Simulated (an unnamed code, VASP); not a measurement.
LaAsRh in VASP and in the unnamed code

```
As Rh La
1.0
     5.97634    0.00000    0.00000
    -3.00800    7.54015    0.00000
     0.00000    0.00000   11.72504
As Rh La
2 2 2
Direct
  0.87056 0.99682 0.05855
  0.37235 0.49331 0.19367
  0.70907 0.66888 0.05568
  0.21851 0.16593 0.18773
  0.27939 0.83302 0.06669
  0.78780 0.33698 0.19518
```

Alike in both runs: task single point; functional PBE; k mesh 3 × 3 × 1; no spin polarisation.

|  | VASP | unnamed code |
| --- | --- | --- |
| version | VASP 6.6.1 | unnamed code |
| potentials or method | VASP PAW PBE potentials, release 64 (As, Rh_pv, La) | PAW plane waves |
| plane-wave cutoff (eV) | 400 | 420 |
| occupations | fermi-dirac, width 0.1 eV | fermi-dirac |
| valence electrons in the cell | 62 | 86 |

The unnamed code gave:

```
rms of the force components (eV/Å) : 0.532
```

Q: Which values does VASP return?

A: rms of the force components (eV/Å): 0.531.

Atom by atom the forces differ by 0.002 eV/Å (rms over components). VASP's potentials hold 62 valence electrons a cell and the unnamed code's 86, so a difference there can come from the potentials and not from the codes. The unnamed code's warnings: xc potential rough in thin density.

The k mesh is coarse, so the values compare programs but aren't converged. Neither program's run includes spin-orbit coupling.
